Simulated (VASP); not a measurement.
Runs of VASP 6.6.1 on Na2S. The structure is that of space group Fm-3m (No. 225), or close to it. The cells are those of the table. 

| level | cell | k mesh | gap on the mesh (eV) | pressure (GPa) |
| --- | --- | --- | --- | --- |
| PBEsol | a = 4.567 Å, angles 60.0°, 3 atoms | 7 × 7 × 7 | (b) | 0.7 |
| PBEsol | a = 4.629 Å, angles 60.0°, 3 atoms | 7 × 7 × 7 | 2.36 | -0.5 |
| PBEsol | a = 4.660 Å, angles 60.0°, 3 atoms | 7 × 7 × 7 | 2.30 | -1.1 |
| PBEsol | a = 4.535 Å, angles 60.0°, 3 atoms | 7 × 7 × 7 | 2.56 | 1.4 |
| PBE | a = 4.723, b = 4.723, c = 4.629 Å, angles 60.7, 60.7, 58.7°, 3 atoms | 6 × 6 × 6 | 2.32 | -0.8 |
| PBE | a = 4.629 Å, angles 60.0°, 3 atoms | 6 × 6 × 6 | (a) | 0.3 |
| PBE | a = 4.644 Å, angles 60.0°, 3 atoms | 7 × 7 × 7 | 2.45 | 0.1 |
| PBE | a = 4.653, b = 4.653, c = 4.629 Å, angles 60.2, 60.2, 59.7°, 3 atoms | 6 × 6 × 6 | (c) | 0.0 |

Alike in all rows: task single point; potentials or basis VASP PAW PBE potentials, release 64 (S, Na_pv); no spin polarisation; cutoff (eV) 500; smearing fermi-dirac 0.05 eV.

Question: Fill in the values left out.

Answer: (a) 2.48; (b) 2.49; (c) 2.44.

Caveats: the PAW data sets were made with another functional, which shifts forces and pressure a little (at least some runs).

Wall time of the runs with 3 atoms in the input: PBE single point (4 runs), 11 to 20 s each; PBEsol single point (4 runs), 13 to 18 s each. They ran on one MPI rank of Intel Xeon 6975P-C (Granite Rapids). Launch command: `mpirun -np 1 vasp_std > vasp.out`. The times give a sense of scale, and aren't a controlled comparison. The hosts were shared with other jobs.
